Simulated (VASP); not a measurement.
A run of VASP 6.6.1 is set up as follows.

POSCAR

```
NbH2
1.0
    0.0000000000      2.2815000000      2.2815000000
    2.2815000000      0.0000000000      2.2815000000
    2.2815000000      2.2815000000      0.0000000000
Nb H
1 2
Direct
    0.0375000000     -0.0125000000     -0.0125000000
    0.2125000000      0.2625000000      0.2625000000
    0.7500000000      0.7500000000      0.7500000000
```

Contents of INCAR.step1:

```
PREC = Accurate
ENCUT = 440
ISMEAR = -1
SIGMA = 0.05
LREAL = False
LASPH = True
NELM = 120
NBANDS = 14
GGA = PE
ALGO = Normal
EDIFF = 1E-5
LWAVE = True
LCHARG = False
GGA_COMPAT = False
```

INCAR.step2

```
PREC = Accurate
ENCUT = 440
EDIFF = 1E-8
ISMEAR = -1
SIGMA = 0.05
LREAL = False
LASPH = True
NELM = 120
ALGO = Normal
ISIF = 2
LWAVE = False
LCHARG = False
METAGGA = R2SCAN
LMIXTAU = True
LEFG = True
NBANDS = 14
ISTART = 1
GGA_COMPAT = False
```

KPOINTS

```
Automatic mesh
0
Gamma
  11 11 11
```

Potentials or basis: VASP PAW PBE potentials, release 64 (Nb_sv, H).

Launch:

```sh
$ cat potpaw_PBE.64/Nb_sv/POTCAR potpaw_PBE.64/H/POTCAR > POTCAR
$ cp INCAR.step1 INCAR
$ mpirun -np 1 vasp_std > vasp.out
$ cp INCAR.step2 INCAR
$ mpirun -np 1 vasp_std > vasp.out
```

(1) Predict the largest force.

(2) Predict the band gap on the k mesh.

(3) Estimate the pressure.

Results:

(1) 1.031 eV/Å.

(2) zero (an odd number of electrons rules out a gap without spin polarisation).

(3) -1.3 GPa.

Caveat: without QUAD_EFG the Cq values of the log hold for a quadrupole moment of 1 mb, not for the nuclei; the PAW data sets were made with another functional, which shifts forces and pressure a little.

The VASP run behind this (3 atoms in its input) took 82 s of wall time on one MPI rank of Intel Xeon 6975P-C (Granite Rapids). The host was shared, so the time is rough.
